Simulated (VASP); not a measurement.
Here is a VASP 6.6.1 calculation.

The input INCAR:

```
ALGO     = Normal         # electronic algorithm
EDIFF    = 1E-6           # SCF threshold, eV
ENCUT    = 400            # plane-wave cutoff, eV
GGA      = PE             # functional
GGA_COMPAT= False        
ISIF     = 2              # what is computed and relaxed
ISMEAR   = 0              # smearing method
ISPIN    = 2              # spin polarisation
LASPH    = True           # aspherical terms in the spheres
LCHARG   = False          # write CHGCAR
LORBIT   = 11             # projections on sites
LREAL    = Auto         
LWAVE    = False          # write WAVECAR
MAGMOM   = 0 0 0 0 0 0.07 0 0 0.07 0.07 0 0 0 0 0.07 0 0.03 0 0.03 0.02 0.03 0 0.03 0 0.03 0.03 0.02 0.03 0 0.03 0 # initial moments
NBANDS   = 166            # bands
NELECT   = 283.0        
NELM     = 200            # most SCF steps
NUPDOWN  = 1.0            # fixed moment
PREC     = Accurate       # precision mode
SIGMA    = 0.01           # smearing width, eV
```

Contents of KPOINTS:

```
Automatic mesh
0
Gamma
  1 1 1
  0.25 0.25 0.25
```

The input POSCAR:

```
Zn16Se15
1.0
   -5.6648850000      5.6648850000     -5.6648850000
    5.6648850000      5.6648850000      5.6648850000
    5.6648850000     -5.6648850000     -5.6648850000
Zn Se
16 15
Direct
   -0.0136012604     -0.0166470054     -0.0152698083
    0.0148958345      0.2502673131      0.7477359206
   -0.0055066409      0.4938094040      0.4989501315
    0.0059089776      0.7545120374      0.2496101189
    0.2562982369      0.0054464092      0.7511629287
    0.2894566568      0.2503139084      0.4638604140
    0.2536988196      0.5167337547      0.2517159608
    0.2495631939      0.7553785533      0.0050243139
    0.5388037744      0.0814911446      0.5373755904
    0.4609130932      0.2501254592      0.3003804341
    0.5011582628      0.4950486322     -0.0042439077
    0.5018477531      0.7456931665      0.7451493264
    0.7508815859      0.0066116101      0.2550668970
    0.7486450099      0.2502136209      0.0149628554
    0.7053562399      0.4157449370      0.7040334068
    0.7446767720      0.7447518105      0.5000276676
   -0.0007818273      0.0024086491      0.2464081860
    0.0010199343      0.2502984678      0.0000923228
    0.0007408826      0.4980083624      0.7535133314
    0.0005026349      0.7501151662      0.5001065949
    0.2494276633      0.0049738763      0.0015199342
    0.2623287464      0.2501538310      0.7285047647
    0.2469889260      0.4980964239      0.4942738328
    0.2730020286      0.7837295145      0.2722943724
    0.5065375204      0.0024732305      0.7523986133
    0.4950672495      0.4951966515      0.2466471916
    0.5002593120      0.7500603296      0.0000747906
    0.7532896163      0.0021038713      0.5054012311
    0.7275331625      0.2503835505      0.2611666950
    0.7541700413      0.4975060131     -0.0003332254
    0.7393397405      0.7159863368      0.7384296354
```

Potentials or basis: VASP PAW PBE potentials, release 64 (Zn, Se).

Launch:

```sh
$ cat potpaw_PBE.64/Zn/POTCAR potpaw_PBE.64/Se/POTCAR > POTCAR
$ mpirun -np 1 vasp_std > vasp.out
```

Question: What does it give for the largest force?

Answer: 0.042 eV/Å.

Forces in eV/Å, atoms in the order of the input:
```
Zn   0.009 -0.009  0.009
Zn   0.001 -0.005 -0.013
Zn   0.002 -0.006 -0.007
Zn  -0.003  0.008  0.011
Zn   0.006  0.004  0.007
Zn  -0.026  0.027 -0.018
Zn   0.008 -0.006  0.010
Zn   0.008 -0.002 -0.004
Zn   0.011  0.009  0.012
Zn   0.002 -0.002  0.001
Zn  -0.010 -0.009  0.000
Zn  -0.003 -0.003  0.005
Zn   0.006 -0.001  0.001
Zn  -0.008  0.003 -0.009
Zn  -0.004 -0.009  0.010
Zn   0.003 -0.005  0.006
Se  -0.010 -0.008 -0.003
Se  -0.001 -0.004  0.009
Se  -0.015 -0.004  0.017
Se   0.005  0.020 -0.015
Se   0.005 -0.009 -0.022
Se  -0.009  0.010  0.018
Se   0.001  0.003 -0.005
Se   0.014  0.017 -0.008
Se  -0.001  0.014 -0.001
Se   0.020 -0.009 -0.007
Se  -0.007  0.009 -0.008
Se   0.006  0.006  0.006
Se   0.009 -0.032 -0.003
Se  -0.009  0.009  0.016
Se  -0.006 -0.018 -0.012
```

Caveat: the k points lie up to 0.78 Å⁻¹ apart; the cell carries a net charge on a neutralising background, which shifts energy and pressure; the total moment is fixed, so each spin has its own Fermi level and the state may be an excited one.

Timing: the PBE single point behind this (31 atoms in its input) took 8.2 min (wall time) on one MPI rank of Intel Xeon 8259CL. The host was shared with other jobs.
